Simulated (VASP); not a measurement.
# Ni (Pm-3m) in VASP: a series of runs

Runs on Ni. Level: r2SCAN. Tasks: single point.

Program: VASP 6.6.1. These are calculated values, not measurements. Logs are shortened: lines on timing, memory, paths and dates and some standing lists are left out, and cuts for length are marked.

### Step 1. The cell of the first run

It takes space group Pm-3m (No. 221, cubic). The conventional cell has a = 2.196 Å, b = 2.196 Å, c = 2.196 Å, α = 90.00°, β = 90.00°, γ = 90.00°. Ni (site symmetry m-3m) has 6 Ni at 2.20 Å within 2.9 Å.

This isn't the form of Ni at room conditions, which is fcc.

### Step 2. Single point, r2SCAN (10.60 Å³/atom)

POSCAR

```
Ni
1.0
    2.1964838698      0.0000000000      0.0000000000
    0.0000000000      2.1964838698      0.0000000000
    0.0000000000      0.0000000000      2.1964838698
Ni
1
Direct
    0.0000000000      0.0000000000      0.0000000000
```

INCAR.step1

```
SYSTEM = Ni
ALGO = Normal
EDIFF = 1E-4
ENCUT = 520
GGA = PE
ISMEAR = -1
LASPH = .True.
LCHARG = .False.
LREAL = .False.
LWAVE = .True.
NBANDS = 11
NELM = 100
PREC = Accurate
SIGMA = 0.1
```

INCAR.step2

```
SYSTEM = Ni
ALGO = Normal
EDIFF = 1E-6
ENCUT = 520
ISIF = 2
ISMEAR = -1
ISTART = 1
LASPH = .True.
LCHARG = .False.
LMIXTAU = .True.
LREAL = .False.
LWAVE = .False.
METAGGA = R2SCAN
NBANDS = 11
NELM = 100
PREC = Accurate
SIGMA = 0.1
```

KPOINTS

```
k-points
0
Gamma
  15 15 15
  0 0 0
```

Potentials or basis: VASP PAW PBE potentials, release 64 (Ni).

On the command line:

```sh
cat potpaw_PBE.64/Ni/POTCAR > POTCAR
cp INCAR.step1 INCAR
mpirun -np 1 vasp_std > vasp.out
cp INCAR.step2 INCAR
mpirun -np 1 vasp_std > vasp.out
```

OUTCAR:

```text
SYSTEM = Ni
   EDIFF = 1E-6
   ENCUT = 520
   ISIF = 2
   ISMEAR = -1
   ISTART = 1
   LASPH = .True.
   LREAL = .False.
   METAGGA = R2SCAN
   NELM = 100
   PREC = Accurate

 ion  position               nearest neighbor table
   1  0.000  0.000  0.000-

  LATTYP: Found a simple cubic cell.
 ALAT       =     2.1964838698

  Lattice vectors:

 A1 = (   2.1964838698,   0.0000000000,   0.0000000000)
 A2 = (   0.0000000000,   2.1964838698,   0.0000000000)
 A3 = (   0.0000000000,   0.0000000000,   2.1964838698)

Analysis of symmetry for initial positions (statically):
=====================================================================
 Subroutine PRICEL returns:
 Original cell was already a primitive cell.

 Routine SETGRP: Setting up the symmetry group for a
 simple cubic supercell.

 Subroutine GETGRP returns: Found 48 space group operations
 (whereof 48 operations were pure point group operations)
 out of a pool of 48 trial point group operations.

The static configuration has the point symmetry O_h .

Analysis of symmetry for dynamics (positions and initial velocities):
=====================================================================
 Subroutine PRICEL returns:
 Original cell was already a primitive cell.

 Routine SETGRP: Setting up the symmetry group for a
 simple cubic supercell.

 Subroutine GETGRP returns: Found 48 space group operations
 (whereof 48 operations were pure point group operations)
 out of a pool of 48 trial point group operations.

The dynamic configuration has the point symmetry O_h .

 Subroutine INISYM returns: Found 48 space group operations
 (whereof 48 operations are pure point group operations),
 and found     1 'primitive' translations

----------------------------------------------------------------------------------------

                                     Primitive cell

  volume of cell :      10.5970

  direct lattice vectors                    reciprocal lattice vectors
     2.196483870  0.000000000  0.000000000     0.455273091  0.000000000  0.000000000
     0.000000000  2.196483870  0.000000000     0.000000000  0.455273091  0.000000000
     0.000000000  0.000000000  2.196483870     0.000000000  0.000000000  0.455273091

  length of vectors
     2.196483870  2.196483870  2.196483870     0.455273091  0.455273091  0.455273091

  position of ions in fractional coordinates (direct lattice)
     0.000000000  0.000000000  0.000000000

  ion indices of the primitive-cell ions
   primitive index   ion index
                 1           1

----------------------------------------------------------------------------------------

 KPOINTS: k-points

Automatic generation of k-mesh.
 Grid dimensions read from file:
 generate k-points for:   15   15   15

 Generating k-lattice:

  Cartesian coordinates                     Fractional coordinates (reciprocal lattice)
     0.030351539  0.000000000  0.000000000     0.066666667  0.000000000  0.000000000
     0.000000000  0.030351539  0.000000000     0.000000000  0.066666667  0.000000000
     0.000000000  0.000000000  0.030351539     0.000000000  0.000000000  0.066666667

  Length of vectors
     0.030351539  0.030351539  0.030351539

  Shift w.r.t. Gamma in fractional coordinates (k-lattice)
     0.000000000  0.000000000  0.000000000

 Subroutine IBZKPT returns following result:
 ===========================================

 Found    120 irreducible k-points:

 Following reciprocal coordinates:
            Coordinates               Weight
  0.000000  0.000000  0.000000      1.000000
  0.066667  0.000000  0.000000      6.000000
  0.133333  0.000000  0.000000      6.000000
  0.200000  0.000000  0.000000      6.000000
  0.266667  0.000000  0.000000      6.000000
  0.333333  0.000000  0.000000      6.000000
[... 16 lines left out ...]
  0.266667  0.200000  0.000000     24.000000
  0.333333  0.200000  0.000000     24.000000
 [... further k-points ...]
   k-points           NKPTS =    120   k-points in BZ     NKDIM =    120   number of bands    NBANDS=     11
   number of dos      NEDOS =    301   number of ions     NIONS =      1
   total plane-waves  NPLWV =   4096
   dimension x,y,z NGX =    16 NGY =   16 NGZ =   16
   dimension x,y,z NGXF=    32 NGYF=   32 NGZF=   32
   ions per type =               1
   NGX,Y,Z   is equivalent  to a cutoff of  12.11, 12.11, 12.11 a.u.
   NGXF,Y,Z  is equivalent  to a cutoff of  24.22, 24.22, 24.22 a.u.
 SYSTEM =  Ni
   PREC   = accura    normal or accurate (medium, high low for compatibility)
   ISTART =      1    job   : 0-new  1-cont  2-samecut
   ICHARG =      0    charge: 1-file 2-atom 10-const
   ISPIN  =      1    spin polarized calculation?
   LNONCOLLINEAR =      F non collinear calculations
   LSORBIT =      F    spin-orbit coupling
   LASPH  =      T    aspherical Exc in radial PAW
   ENCUT  =  520.0 eV  38.22 Ry    6.18 a.u.   4.08  4.08  4.08*2*pi/ulx,y,z
   NELM   =    100;   NELMIN=  2; NELMDL=  0     # of ELM steps
   EDIFF  = 0.1E-05   stopping-criterion for ELM
   LREAL  =      F    real-space projection
   EDIFFG = 0.1E-04   stopping-criterion for IOM
   NSW    =      0    number of steps for IOM
   IBRION =     -1    ionic relax: 0-MD 1-quasi-New 2-CG
   NFREE  =      0    steps in history (QN), initial steepest desc. (CG)
   ISIF   =      2    stress and relaxation
   ISYM   =      2    0-nonsym 1-usesym 2-fastsym
   POTIM  = 0.5000    time-step for ionic-motion
   TEBEG  =    0.0;   TEEND  =   0.0 temperature during run
   PSTRESS=    0.0 pullay stress
   NELECT =      10.0000    total number of electrons
   NUPDOWN=      -1.0000    fix difference up-down
   EMIN   =  10.00;   EMAX   =-10.00  energy-range for DOS
   EFERMI =   0.00;   METHOD = LEGACY
   ISMEAR =    -1;   SIGMA  =   0.10  broadening in eV -4-tet -1-fermi 0-gaus
   EFERMI_NEDOS =   21; number of points for ismear=-14 and -15
   IALGO  =     38    algorithm
   IMIX   =      4    mixing-type and parameters
     AMIX     =   0.40;   BMIX     =  1.00
     AMIX_MAG =   1.60;   BMIX_MAG =  1.00
  volume/ion in A,a.u.               =      10.60        71.51
  Fermi-wavevector in a.u.,A,eV,Ry     =   1.605758  3.034443 35.082069  2.578459
  Thomas-Fermi vector in A             =   2.702054
   LORBIT       =      0    0 simple, 1 ext, 2 COOP (PROOUT), +10 PAW based schemes
   METAGGA = R2SCAN    functional components
   LHFCALC =     F    Hartree Fock is set to
   AEXX    =    0.0000 exact exchange contribution
   IVDW    =     0    specifies the selected vdW correction
   LEPSILON=     F    determine dielectric tensor
   LRPA    =     F    only Hartree local field effects (RPA)
 non-spin polarized calculation
  energy-cutoff  :      520.00
  volume of cell :       10.60
 maximum number of plane-waves:       296
   NGX =  9   NGY =  9   NGZ =  9

 number of electron      10.0000027 magnetization

 Free energy of the ion-electron system (eV)
  ---------------------------------------------------
  ext. energy  EPLUGINS =         0.00000000
  ---------------------------------------------------
  free energy    TOTEN  =       -11.05026606 eV

  energy without entropy =      -10.99003191  energy(sigma->0) =      -11.02014899

 E-fermi :   9.5748     XC(G=0): -14.3294

 val. band max:        9.5746271713   @ k =   0.2667   0.0667   0.0667
 cond. band min:       9.5803680960   @ k =   0.0667   0.0667   0.0000
 fundamental gap:      0.0057409247
 Fermi energy:         9.5747863081

 k-point     1 :       0.0000    0.0000    0.0000
  band No.  band energies     occupation
      1       0.2540      2.00000
      2       5.3424      2.00000
      3       5.3424      2.00000
      4       9.6293      0.73405
      5       9.6293      0.73405
      6       9.6293      0.73405
      7      32.3218      0.00000
      8      32.3218      0.00000
      9      32.3218      0.00000
     10      36.3891      0.00000
     11      36.3891      0.00000

 k-point     2 :       0.0667    0.0000    0.0000
  band No.  band energies     occupation
      1       0.4091      2.00000
      2       5.3669      2.00000
      3       5.4209      2.00000
      4       9.5632      1.05802
      5       9.5632      1.05802
      6       9.6345      0.70984
      7      30.3049      0.00000
      8      32.5346      0.00000
      9      32.5346      0.00000
     10      36.4031      0.00000
     11      37.8414      0.00000

 k-point     3 :       0.1333    0.0000    0.0000
  band No.  band energies     occupation
      1       0.8645      2.00000
      2       5.4366      2.00000
      3       5.6489      2.00000
      4       9.3796      1.75132
      5       9.3796      1.75132
      6       9.6494      0.64333
      7      27.1012      0.00000
      8      33.1594      0.00000
      9      33.1594      0.00000
     10      36.4450      0.00000
     11      39.0822      0.00000

 k-point     4 :       0.2000    0.0000    0.0000
  band No.  band energies     occupation
      1       1.5886      2.00000
      2       5.5406      2.00000
      3       6.0052      2.00000
      4       9.1175      1.97955
      5       9.1175      1.97955
      6       9.6714      0.55143
      7      23.9192      0.00000
      8      34.1593      0.00000
      9      34.1593      0.00000
     10      36.5141      0.00000
     11      39.5946      0.00000
[... 239 lines left out ...]
 k-point    22 :       0.2000    0.2000    0.0000
  band No.  band energies     occupation
      1       2.8072      2.00000
      2       5.9240      2.00000
      3       6.5070      2.00000
      4       8.6690      1.99977
      5       9.1248      1.97802
      6       9.2411      1.93132
      7      24.2486      0.00000
      8      26.3283      0.00000
      9      35.9271      0.00000
     10      38.3793      0.00000
     11      43.0096      0.00000

 k-point    23 :       0.2667    0.2000    0.0000
  band No.  band energies     occupation
      1       3.6036      2.00000
      2       6.0498      2.00000
      3       6.9025      2.00000
      4       8.5905      1.99989
      5       8.8942      1.99779
      6       9.2329      1.93659
      7      21.8905      0.00000
      8      26.6556      0.00000
      9      37.2076      0.00000
     10      38.6900      0.00000
     11      40.3563      0.00000

 k-point    24 :       0.3333    0.2000    0.0000
  band No.  band energies     occupation
      1       4.4230      2.00000
      2       6.1299      2.00000
      3       7.1123      2.00000
      4       8.6439      1.99982
      5       8.9755      1.99502
      6       9.2638      1.91462
      7      19.2338      0.00000
      8      27.7595      0.00000
      9      37.5834      0.00000
     10      38.7621      0.00000
     11      39.3036      0.00000

 [... further k-points ...]
[... 5 lines left out ...]
  --------------------------------------------------------------------------------------
  -------------------------------------------------------------------------------------
  Total        1.9126282      1.9126282      1.9126282      0.0000000      0.0000000      0.0000000
  in kB      289.1725586    289.1725586    289.1725586      0.0000000      0.0000000      0.0000000
  external PRESSURE =     289.1725586 kB  Pullay stress =       0.0000000 kB

 VOLUME and BASIS-vectors are now :
 -----------------------------------------------------------------------------
  energy-cutoff  :      520.00
  volume of cell :       10.60
      direct lattice vectors                 reciprocal lattice vectors
     2.196483870  0.000000000  0.000000000     0.455273091  0.000000000  0.000000000
     0.000000000  2.196483870  0.000000000     0.000000000  0.455273091  0.000000000
     0.000000000  0.000000000  2.196483870     0.000000000  0.000000000  0.455273091

 POSITION                                       TOTAL-FORCE (eV/Angst)
 -----------------------------------------------------------------------------------
      0.00000      0.00000      0.00000         0.000000      0.000000      0.000000
 -----------------------------------------------------------------------------------
    total drift:                               -0.000000     -0.000000      0.000000

  FREE ENERGIE OF THE ION-ELECTRON SYSTEM (eV)
  ---------------------------------------------------
  free  energy   TOTEN  =       -11.0502660650 eV

  energy  without entropy=      -10.9900319146  energy(sigma->0) =      -11.02014899
```

It took 28 s on 1 thread of Intel Xeon 8259CL, shared host; peak memory 0.12 GiB.

What came out:

```
Free energy            : -11.0503 eV
Pressure               : 28.9 GPa
Band gap on the k mesh : zero (bands 5 and 6 overlap by 1.65 eV)
```

Caveat: the cell stands under pressure; the PAW data sets were made with another functional, which shifts forces and pressure a little; the run has no spin polarisation. Spin polarisation is off, so any magnetic state and its effect on volume and gap are missing.

### Step 3. Single point, r2SCAN (11.08 Å³/atom)

This run uses another cell than the first one, of 11.08 Å³/atom.

POSCAR

```
Ni
1.0
    2.2292720451      0.0000000000      0.0000000000
    0.0000000000      2.2292720451      0.0000000000
    0.0000000000      0.0000000000      2.2292720451
Ni
1
Direct
    0.0000000000      0.0000000000      0.0000000000
```

INCAR.step1

```
SYSTEM = Ni
ALGO = Normal ; EDIFF = 1E-4
ENCUT = 520 ; GGA = PE
ISMEAR = -1 ; LASPH = .True.
LCHARG = .False. ; LREAL = .False.
LWAVE = .True. ; NBANDS = 11
NELM = 100 ; PREC = Accurate
SIGMA = 0.1
```

INCAR.step2

```
SYSTEM = Ni
ALGO = Normal ; EDIFF = 1E-6
ENCUT = 520 ; ISIF = 2
ISMEAR = -1 ; ISTART = 1
LASPH = .True. ; LCHARG = .True.
LELF = .True. ; LMIXTAU = .True.
LREAL = .False. ; LVHAR = .True.
LWAVE = .False. ; METAGGA = R2SCAN
NBANDS = 11 ; NELM = 100
PREC = Accurate ; SIGMA = 0.1
```

KPOINTS is that of step 2.

Potentials or basis: VASP PAW PBE potentials, release 64 (Ni).

On the command line:

```sh
cat potpaw_PBE.64/Ni/POTCAR > POTCAR
cp INCAR.step1 INCAR
mpirun -np 1 vasp_std > vasp.out
cp INCAR.step2 INCAR
mpirun -np 1 vasp_std > vasp.out
```

Run time: 74 s. Hardware: 1 thread of Intel Xeon 8259CL, shared host; peak memory 0.13 GiB.

It converged, with:

* Free energy: -11.1184 eV
* Pressure: 17.2 GPa
* Band gap on the k mesh: zero (bands 5 and 6 overlap by 1.56 eV)

Levels at points of the mesh, in eV from the Fermi level:
| k point | band 3 | band 4 | band 5 | band 6 | band 7 | band 8 |
| --- | --- | --- | --- | --- | --- | --- |
| (0.00, 0.00, 0.00) | -3.97 | 0.04 | 0.04 | 0.04 | 22.15 | 22.15 |

Caveat: the cell stands under pressure; the PAW data sets were made with another functional, which shifts forces and pressure a little; the run has no spin polarisation.
